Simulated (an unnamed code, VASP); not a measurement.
**FeO2: VASP beside the unnamed code**

Contents of INCAR:

```
ALGO = Normal
EDIFF = 1E-6
ENCUT = 600
GGA = PS
GGA_COMPAT = F
ISIF = 2
ISMEAR = -1
ISPIN = 2
LASPH = T
LCHARG = T
LDAU = T
LDAUJ = 0 0
LDAUL = 2 -1
LDAUPRINT = 1
LDAUTYPE = 2
LDAUU = 6.02 0
LELF = T
LMAXMIX = 4
LORBIT = 11
LREAL = F
LVHAR = T
LWAVE = F
MAGMOM = 3.8 3.8 1 2 3 1
NBANDS = 33
NELM = 200
PREC = Accurate
SIGMA = 0.1
```

The input KPOINTS:

```
k-points
0
Gamma
  4 4 6
```

The input POSCAR:

```
FeO2
1.0
    4.6219899100      0.0000000000      0.0000000000
    0.0000000000      4.6219899100      0.0000000000
    0.0000000000      0.0000000000      3.0382728200
Fe O
2 4
Direct
    0.0000000000      0.0000000000      0.0000000000
    0.5000000000      0.5000000000      0.5000000000
    0.3040000000      0.3040000000      0.0000000000
    0.6960000000      0.6960000000      0.0000000000
    0.8040000000      0.1960000000      0.5000000000
    0.1960000000      0.8040000000      0.5000000000
```

Input for the unnamed code:

```yaml
crystal:
  lattice:
    - [4.62198991, 0.0, 0.0]
    - [0.0, 4.62198991, 0.0]
    - [0.0, 0.0, 3.03827282]
  atoms:
    - { symbol: Fe, position: [0.0, 0.0, 0.0], spin: 3.8 }
    - { symbol: Fe, position: [0.5, 0.5, 0.5], spin: 3.8 }
    - { symbol: O, position: [0.304, 0.304, 0.0], spin: 1.0 }
    - { symbol: O, position: [0.696, 0.696, 0.0], spin: 2.0 }
    - { symbol: O, position: [0.804, 0.196, 0.5], spin: 3.0 }
    - { symbol: O, position: [0.196, 0.804, 0.5], spin: 1.0 }
kpoints:
  mp_grid: { grid: [4, 4, 6], shift: [0, 0, 0] }
magnetization:
  spin_polarized: true
scf:
  occupations: { method: fermi_dirac }
  eigensolver: { kind: davidson }
hamiltonian:
  pseudopotentials: { kind: paw }
  xc: pbesol
  hubbard:
    projectors: all-electron-ortho-atomic
    sites: [{ species: Fe, l: d, u_eff: 6.02 }]
basis:
  ecutwfc: 420
output:
  forces: true
  stress: true
  eigenvalues: true
```

Alike in both runs: task single point; functional PBEsol; k mesh 4 × 4 × 6; collinear spin; Hubbard terms Fe d U = 6.02 eV.

|  | VASP | unnamed code |
| --- | --- | --- |
| version | VASP 6.6.1 | unnamed code |
| potentials or method | VASP PAW PBE potentials, release 64 (Fe, O), cutoff 600 eV | PAW plane waves |
| occupations | fermi-dirac, width 0.1 eV | fermi-dirac |
| valence electrons in the cell | 40 | 56 |

```csv
,VASP,unnamed code,unnamed code less VASP
gap on the k mesh at the Fermi level (eV),none,none,-
pressure (GPa),-13.6,-10.2,+3.38
"traceless stress, the component that is largest in VASP (GPa)",-2.71,-1.64,+1.066
rms of the force components (eV/Å),0.206,0.229,+0.0235
net moment per atom (μB),1.38,1.36,-0.018
size of the moment on the site where the two differ most (μB),4.19,3.76,-0.431
```

VASP's potentials were made for PBE, not for PBEsol. Site moments also hang on the region over which each program counts them. The programs project onto different local orbitals, so the same U acts differently, and such runs can settle in different states. Atom by atom the forces differ by 0.023 eV/Å (rms over components). A gap of «none» marks a metal or a gap that the smearing closes. VASP's potentials hold 40 valence electrons a cell and the unnamed code's 56, so a difference there can come from the potentials and not from the codes. The unnamed code's warnings: filled band counts differ across k points, given moment on shells.

Time and hardware:

|  | VASP | unnamed code |
| --- | --- | --- |
| wall time | not given | 26 s |
| run on | 1 core | 1 thread |
| processor | Intel Xeon 6975P-C (Granite Rapids) | Intel Xeon 6975P-C (Granite Rapids) |
| launch command | `mpirun -np 1 vasp_std > vasp.out` | `dft run input.yaml --threads 1 --pin off --max-ram 2560MiB --backend cpu --events-out ev --progress --plain --runs-dir out` |

Each run was timed once on a host shared with other jobs, which can slow it. A time includes anything else that the run computed. The unnamed code was a development build.
